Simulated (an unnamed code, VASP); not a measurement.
Rb: VASP beside the unnamed code

File INCAR:

```
ALGO = Fast ; EDIFF = 1E-6
ENCUT = 520 ; ISIF = 2
ISMEAR = 0 ; LASPH = T
LCHARG = T ; LELF = T
LREAL = F ; LVHAR = T
LWAVE = F ; NBANDS = 10
NELM = 100 ; PREC = Accurate
SIGMA = 0.15
```

Contents of KPOINTS:

```
k-points
0
Gamma
  12 12 12
```

Contents of POSCAR:

```
Rb
1.0
   -2.8060000000      2.9900736000      2.9900736000
    2.8060000000     -2.6219264000      2.6219264000
    2.8060000000      2.6219264000     -2.6219264000
Rb
1
Direct
    0.0000000000      0.0000000000      0.0000000000
```

Input for the unnamed code:

```yaml
crystal:
  lattice:
    - [-2.806, 2.9900736, 2.9900736]
    - [2.806, -2.6219264, 2.6219264]
    - [2.806, 2.6219264, -2.6219264]
  atoms:
    - { symbol: Rb, position: [0.0, 0.0, 0.0] }
basis:
  ecutwfc: 420
kpoints:
  mp_grid: { grid: [12, 12, 12] }
hamiltonian:
  xc: lda
scf:
  occupations: { method: gaussian, width: 0.15 }
output:
  forces: true
  stress: true
  eigenvalues: true
```

Change from the starting cell: strain +0.1312 x Voigt [0, 0, 0, 1, 0, 0], atoms carried along.

Alike in both runs: task single point; functional LDA; k mesh 12 × 12 × 12; occupations gaussian, width 0.15 eV; no spin polarisation.

|  | VASP | unnamed code |
| --- | --- | --- |
| version | VASP 6.6.1 | unnamed code |
| potentials or method | VASP PAW LDA potentials, release 64 (Rb_sv) | scalar-relativistic, plane waves, PAW |
| plane-wave cutoff (eV) | 520 | 420 |
| valence electrons in the cell | 9 | 9 |

|  | VASP | unnamed code | unnamed code less VASP |
| --- | --- | --- | --- |
| gap on the k mesh at the Fermi level (eV) | none | none | - |
| pressure (GPa) | -0.3 | -0.3 | 0.00 |
| traceless stress, the component that is largest in VASP (GPa) | -0.22 | -0.22 | +0.001 |

LDA's correlation is that of Perdew and Zunger in VASP and of Perdew and Wang (1992) in the unnamed code. A gap of «none» marks a metal or a gap that the smearing closes.

Cost of the runs:

|  | VASP | unnamed code |
| --- | --- | --- |
| wall time | not given | 13 s |
| run on | 1 core | 1 thread |
| processor | Intel Xeon 6975P-C (Granite Rapids) | not recorded |
| launch command | `mpirun -np 1 vasp_std > vasp.out` | `dft run input.yaml --threads 1 --pin off --max-ram 1228MiB --backend cpu --events-out ev --progress --plain --runs-dir out` |

Each time is that of a single run on a host shared with other jobs, which can slow it. A time includes anything else that the run computed. The unnamed code was a development build.
